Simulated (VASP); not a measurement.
B3Sb2N:

```
N B Sb
1.0
    -1.69833    1.69833    7.16952
     1.69833   -1.69833    7.16952
     1.69833    1.69833   -7.16952
N B Sb
1 3 2
Direct
  0.00000 0.00000 0.00000
  0.55790 0.05790 0.50000
  0.25000 0.75000 0.50000
  0.94210 0.44210 0.50000
  0.65454 0.65454 0.00000
  0.34546 0.34546 0.00000
```

Base run:

* Program: VASP 6.6.1
* Functional: r2SCAN
* Potentials or basis: VASP PAW PBE potentials, release 64 (N, B, Sb)
* Cutoff: 660 eV
* k mesh: 10 × 10 × 10
* Occupations: fermi-dirac, width 0.02 eV
* Spin: no spin polarisation

Its results: band gap on the k mesh zero (bands 12 and 13 overlap by 0.28 eV); pressure 0.7 GPa; largest force 0.087 eV/Å.

**Question.** The run is repeated on the same cell with these changes: functional from r2SCAN to PBE; cutoff from 660 eV to 600 eV. What comes out?

**Answer.** Band gap on the k mesh zero (bands 12 and 13 overlap by 0.26 eV); pressure 2.2 GPa; largest force 0.335 eV/Å.

Caveats: semilocal functionals underestimate gaps, and a narrow one can read as zero; spin-orbit coupling is left out, which moves the levels of the heavy elements; the PAW data sets were made with another functional, which shifts forces and pressure a little (at least some runs).

Wall times with 6 atoms in the input: PBE single point, 17 min; r2SCAN single point, 41 min. They ran on one MPI rank of virtual AMD Turin. Launch command: `mpirun -np 1 vasp_std > vasp.out`. Each time covers all that its run computed. The hosts were shared, so the times are rough.
